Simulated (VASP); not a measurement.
# Ni (Fm-3m) in VASP: notebook, part 2 of 2

VASP 6.6.1. Earlier steps stand in the parts before.

**4. Relaxation of cell and atoms, PBE, collinear spin, ferromagnetic start**

Contents of INCAR:

```
PREC = Accurate ; ENCUT = 600
EDIFF = 1E-7 ; ISMEAR = 0
SIGMA = 0.1 ; LREAL = F
LASPH = T ; NELM = 150
ALGO = Normal ; ISIF = 3
LWAVE = F ; LCHARG = F
ISPIN = 2 ; MAGMOM = 0.77
LORBIT = 11 ; LMAXMIX = 4
GGA = PE ; IBRION = 2
NSW = 100 ; EDIFFG = -0.01
```

Contents of KPOINTS:

```
Automatic mesh
0
Gamma
  26 26 26
```

Contents of POSCAR:

```
Ni
1.0
    0.0000000000      1.7586199223      1.7586199223
    1.7586199223      0.0000000000      1.7586199223
    1.7586199223      1.7586199223      0.0000000000
Ni
1
Direct
    0.5000000000      0.5000000000      0.5000000000
```

Potentials or basis: VASP PAW PBE potentials, release 64 (Ni).

Launch:

```console
$ cat potpaw_PBE.64/Ni/POTCAR > POTCAR
$ mpirun -np 1 vasp_std > vasp.out
```

OUTCAR:

```text
PREC = Accurate
   ENCUT = 600
   EDIFF = 1E-7
   ISMEAR = 0
   LREAL = F
   LASPH = T
   NELM = 150
   ISIF = 3
   ISPIN = 2
   LORBIT = 11
   GGA = PE
   IBRION = 2
   NSW = 100
   EDIFFG = -0.01

 ion  position               nearest neighbor table
   1  0.500  0.500  0.500-

  LATTYP: Found a face centered cubic cell.
 ALAT       =     3.5172398446

  Lattice vectors:

 A1 = (   0.0000000000,   1.7586199223,   1.7586199223)
 A2 = (   1.7586199223,   0.0000000000,   1.7586199223)
 A3 = (   1.7586199223,   1.7586199223,   0.0000000000)

Analysis of symmetry for initial positions (statically):
=====================================================================
 Subroutine PRICEL returns:
 Original cell was already a primitive cell.

 Routine SETGRP: Setting up the symmetry group for a
 face centered cubic supercell.

 Subroutine GETGRP returns: Found 48 space group operations
 (whereof 48 operations were pure point group operations)
 out of a pool of 48 trial point group operations.

The static configuration has the point symmetry O_h .

Analysis of symmetry for dynamics (positions and initial velocities):
=====================================================================
 Subroutine PRICEL returns:
 Original cell was already a primitive cell.

 Routine SETGRP: Setting up the symmetry group for a
 face centered cubic supercell.

 Subroutine GETGRP returns: Found 48 space group operations
 (whereof 48 operations were pure point group operations)
 out of a pool of 48 trial point group operations.

The dynamic configuration has the point symmetry O_h .

Analysis of structural, dynamic, and magnetic symmetry:
=====================================================================
 Subroutine PRICEL returns:
 Original cell was already a primitive cell.

 Routine SETGRP: Setting up the symmetry group for a
 face centered cubic supercell.

 Subroutine GETGRP returns: Found 48 space group operations
 (whereof 48 operations were pure point group operations)
 out of a pool of 48 trial point group operations.

The overall configuration has the point symmetry O_h .

 Subroutine INISYM returns: Found 48 space group operations
 (whereof 48 operations are pure point group operations),
 and found     1 'primitive' translations

----------------------------------------------------------------------------------------

                                     Primitive cell

  volume of cell :      10.8779

  direct lattice vectors                    reciprocal lattice vectors
     0.000000000  1.758619922  1.758619922    -0.284313850  0.284313850  0.284313850
     1.758619922  0.000000000  1.758619922     0.284313850 -0.284313850  0.284313850
     1.758619922  1.758619922  0.000000000     0.284313850  0.284313850 -0.284313850

  length of vectors
     2.487064145  2.487064145  2.487064145     0.492446033  0.492446033  0.492446033

  position of ions in fractional coordinates (direct lattice)
     0.500000000  0.500000000  0.500000000

  ion indices of the primitive-cell ions
   primitive index   ion index
                 1           1

----------------------------------------------------------------------------------------

 KPOINTS: Automatic mesh

Automatic generation of k-mesh.
 Grid dimensions read from file:
 generate k-points for:   26   26   26

 Generating k-lattice:
[... 66 lines left out ...]
   IBRION =      2    ionic relax: 0-MD 1-quasi-New 2-CG
   NFREE  =      1    steps in history (QN), initial steepest desc. (CG)
   ISIF   =      3    stress and relaxation
   ISYM   =      2    0-nonsym 1-usesym 2-fastsym
   POTIM  = 0.5000    time-step for ionic-motion
   TEBEG  =    0.0;   TEEND  =   0.0 temperature during run
   PSTRESS=    0.0 pullay stress
   NELECT =      10.0000    total number of electrons
   NUPDOWN=      -1.0000    fix difference up-down
   EMIN   =  10.00;   EMAX   =-10.00  energy-range for DOS
   EFERMI =   0.00;   METHOD = LEGACY
   ISMEAR =     0;   SIGMA  =   0.10  broadening in eV -4-tet -1-fermi 0-gaus
   EFERMI_NEDOS =   21; number of points for ismear=-14 and -15
   IALGO  =     38    algorithm
   IMIX   =      4    mixing-type and parameters
     AMIX     =   0.40;   BMIX     =  1.00
     AMIX_MAG =   1.60;   BMIX_MAG =  1.00
  volume/ion in A,a.u.               =      10.88        73.41
  Fermi-wavevector in a.u.,A,eV,Ry     =   1.591816  3.008096 34.475502  2.533878
  Thomas-Fermi vector in A             =   2.690298
   LORBIT       =     11    0 simple, 1 ext, 2 COOP (PROOUT), +10 PAW based schemes
   GGA     = PE    functional components
   LHFCALC =     F    Hartree Fock is set to
   AEXX    =    0.0000 exact exchange contribution
   IVDW    =     0    specifies the selected vdW correction
   LEPSILON=     F    determine dielectric tensor
   LRPA    =     F    only Hartree local field effects (RPA)
 conjugate gradient relaxation of ions
 spin polarized calculation
 Gauss-broadening in eV      SIGMA  =   0.10
  energy-cutoff  :      600.00
  volume of cell :       10.88
 maximum number of plane-waves:       376
   NGX =  9   NGY =  9   NGZ =  9

 number of electron      10.0000009 magnetization       0.6251557

 Free energy of the ion-electron system (eV)
  ---------------------------------------------------
  ext. energy  EPLUGINS =         0.00000000
  ---------------------------------------------------
  free energy    TOTEN  =        -5.47407323 eV

  energy without entropy =       -5.46492355  energy(sigma->0) =       -5.46949839

 E-fermi :   9.3815     XC(G=0): -13.2565

 val. band max:        9.3797862957   @ k =  -0.3846   0.1538   0.0385
 cond. band min:       9.3823154372   @ k =  -0.1538   0.2692   0.1154
 fundamental gap:      0.0025291414
 Fermi energy:         9.3815237952

 spin component 1

 k-point     1 :       0.0000    0.0000    0.0000
  band No.  band energies     occupation
      1       0.3679      1.00000
      2       6.9431      1.00000
      3       6.9431      1.00000
      4       6.9431      1.00000
      5       8.1227      1.00000
      6       8.1227      1.00000
      7      33.1050      0.00000
      8      36.9667      0.00000
      9      36.9667      0.00000
[... 265 lines left out ...]
 k-point    24 :       0.3846    0.0385    0.0000
  band No.  band energies     occupation
      1       4.2093      1.00000
      2       7.0277      1.00000
      3       7.0754      1.00000
      4       7.3064      1.00000
      5       8.6214      1.00000
      6       8.6251      1.00000
      7      18.2906      0.00000
      8      31.8234      0.00000
      9      33.0593      0.00000

 [... further k-points ...]

 spin component 2

 k-point     1 :       0.0000    0.0000    0.0000
  band No.  band energies     occupation
      1       0.3320      1.00000
      2       7.6974      1.00000
      3       7.6974      1.00000
      4       7.6974      1.00000
      5       8.7054      1.00000
      6       8.7054      1.00000
      7      32.9403      0.00000
      8      36.9467      0.00000
      9      36.9467      0.00000
[... 265 lines left out ...]
 k-point    24 :       0.3846    0.0385    0.0000
  band No.  band energies     occupation
      1       4.4377      1.00000
      2       7.6093      1.00000
      3       7.6968      1.00000
      4       7.7115      1.00000
      5       9.3184      0.81414
      6       9.3551      0.64565
      7      18.5413      0.00000
      8      31.7040      0.00000
      9      33.1466      0.00000

 [... further k-points ...]

------------------------ aborting loop because EDIFF is reached ----------------------------------------

  FORCE on cell =-STRESS in cart. coord.  units (eV):
  Direction    XX          YY          ZZ          XY          YZ          ZX
  --------------------------------------------------------------------------------------
  -------------------------------------------------------------------------------------
  Total        0.0067014      0.0067014      0.0067014      0.0000000      0.0000000     -0.0000000
  in kB        0.9870230      0.9870230      0.9870230      0.0000000      0.0000000     -0.0000000
  external PRESSURE =       0.9870230 kB  Pullay stress =       0.0000000 kB

 VOLUME and BASIS-vectors are now :
 -----------------------------------------------------------------------------
  energy-cutoff  :      600.00
  volume of cell :       10.88
      direct lattice vectors                 reciprocal lattice vectors
     0.000000000  1.758619922  1.758619922    -0.284313850  0.284313850  0.284313850
     1.758619922  0.000000000  1.758619922     0.284313850 -0.284313850  0.284313850
     1.758619922  1.758619922  0.000000000     0.284313850  0.284313850 -0.284313850

 POSITION                                       TOTAL-FORCE (eV/Angst)
 -----------------------------------------------------------------------------------
      1.75862      1.75862      1.75862        -0.000000     -0.000000      0.000000
 -----------------------------------------------------------------------------------
    total drift:                                0.000000      0.000000      0.000000

  FREE ENERGIE OF THE ION-ELECTRON SYSTEM (eV)
  ---------------------------------------------------
  free  energy   TOTEN  =        -5.4740732273 eV

  energy  without entropy=       -5.4649235541  energy(sigma->0) =       -5.46949839

 reached required accuracy - stopping structural energy minimisation

 total charge

# of ion       s       p       d       tot
------------------------------------------
    1        0.498   0.498   8.315   9.310

 magnetization (x)

# of ion       s       p       d       tot
------------------------------------------
    1       -0.007  -0.025   0.669   0.637
```

Wall time 45 s (1 thread of Intel Xeon 6975P-C (Granite Rapids), shared host); peak memory 0.22 GiB.

What came out:

```yaml
Free_energy: -5.4741 eV
Pressure_after_relaxing: 0.1 GPa
Net_moment: 0.63 μB per cell
Site_moments: Ni +0.64 μB
Valence_electrons_inside_the_program's_atomic_spheres: Ni 9.31
```

Final structure:
```xyz
1
Lattice="0.0000 1.7586 1.7586 1.7586 0.0000 1.7586 1.7586 1.7586 0.0000" Properties=species:S:1:pos:R:3 pbc="T T T"
Ni    1.7586    1.7586    1.7586
```

Levels at points of the mesh, in eV from the Fermi level:
Spin up:
```csv
k point,band 3,band 4,band 5,band 6,band 7,band 8
"(0.00, 0.00, 0.00)",-2.44,-2.44,-1.26,-1.26,23.72,27.59
"(0.50, 0.00, 0.00)",-2.42,-0.61,-0.61,-0.29,5.66,22.21
"(0.50, 0.50, 0.00)",-0.55,-0.48,-0.48,2.45,9.22,14.82
```
Spin down:
```
           k point  band 2  band 3  band 4  band 5  band 6  band 7  band 8  band 9
(0.00, 0.00, 0.00)   -1.68   -1.68   -1.68   -0.68   -0.68   23.56   27.57   27.57
(0.50, 0.00, 0.00)   -1.80   -1.80   -0.36    0.15    0.15    6.08   22.07   24.76
(0.50, 0.50, 0.00)   -3.58    0.06    0.39    0.39    2.40    9.46   14.83   14.83
```

Caveat: the relaxation stopped at its first step, so nothing moved.

**5. Relaxation of cell and atoms, PBE**

This run uses another cell than the first one, of 10.81 Å³/atom.

Contents of INCAR:

```
PREC = Accurate
ENCUT = 600
EDIFF = 1E-6
ISMEAR = 0
SIGMA = 0.1
LREAL = F
LASPH = T
NELM = 60
ALGO = Normal
ISIF = 3
LWAVE = F
LCHARG = F
GGA = PE
IBRION = 2
NSW = 100
EDIFFG = -0.01
```

KPOINTS is that of step 4.

Contents of POSCAR:

```
Ni
1.0
    0.0000000000      1.7549205481      1.7549205481
    1.7549205481      0.0000000000      1.7549205481
    1.7549205481      1.7549205481      0.0000000000
Ni
1
Direct
    0.0000000000      0.0000000000      0.0000000000
```

Launch:

```console
$ cat potpaw_PBE.64/Ni/POTCAR > POTCAR
$ mpirun -np 1 vasp_std > vasp.out
```

Run time: 1.7 min. Hardware: 1 thread of Intel Xeon 8259CL, shared host; peak memory 0.19 GiB.

Results (log left out):

- Free energy: -5.4224 eV
- Relaxed volume: 10.82 Å³/atom
- Relaxed cell: a = 2.483 Å, b = 2.483 Å, c = 2.483 Å, α = 60.00°, β = 60.00°, γ = 60.00°
- Space group after relaxing (to 0.1 Å): Fm-3m (No. 225)
- Energy gained by relaxing: 0.0 meV/atom
- Ionic steps: 3
- Pressure after relaxing: 0.0 GPa
- Band gap on the k mesh: zero (bands 5 and 6 overlap by 0.97 eV)

Final structure:
```
Ni
1.0
     0.00000    1.75543    1.75543
     1.75543    0.00000    1.75543
     1.75543    1.75543    0.00000
Ni
1
Direct
  0.00000 0.00000 0.00000
```

Levels at points of the mesh, in eV from the Fermi level:
| k point | band 3 | band 4 | band 5 | band 6 | band 7 | band 8 |
| --- | --- | --- | --- | --- | --- | --- |
| (0.00, 0.00, 0.00) | -1.86 | -1.86 | -0.75 | -0.75 | 23.88 | 27.86 |
| (0.50, 0.00, 0.00) | -1.91 | -0.14 | -0.01 | -0.01 | 6.11 | 22.37 |
| (0.50, 0.50, 0.00) | -0.03 | 0.17 | 0.17 | 2.62 | 9.59 | 15.07 |

Caveat: the run has no spin polarisation. Spin polarisation is off, so any magnetic state and its effect on volume and gap are missing.

**6. The runs side by side**

| task | spin | cell | k mesh | cutoff (eV) | gap on the mesh (eV) | pressure (GPa) | moment (μB) |
| --- | --- | --- | --- | --- | --- | --- | --- |
| single point | collinear, ferromagnetic start | a = 2.488 Å, angles 60.0°, 1 atom | 20 × 20 × 20 | 520 | none | -0.1 | 0.63 |
| relaxation of cell and atoms | collinear, ferromagnetic start | relaxed from a = 2.487 Å, angles 60.0°, 1 atom | 20 × 20 × 20 | 600 | none | 0.1 | 0.63 |
| relaxation of cell and atoms | collinear, ferromagnetic start | relaxed from a = 2.487 Å, angles 60.0°, 1 atom | 26 × 26 × 26 | 600 | none | 0.1 | 0.63 |
| relaxation of cell and atoms | off | relaxed from a = 2.482 Å, angles 60.0°, 1 atom | 26 × 26 × 26 | 600 | none | 0.0 | - |

Alike in all rows: level PBE; potentials or basis VASP PAW PBE potentials, release 64 (Ni); smearing gaussian 0.1 eV.

Caveats: the relaxation stopped at its first step, so nothing moved (at least some runs).

Total energies depend on the potentials used, so only differences within one code and one set of settings carry meaning.
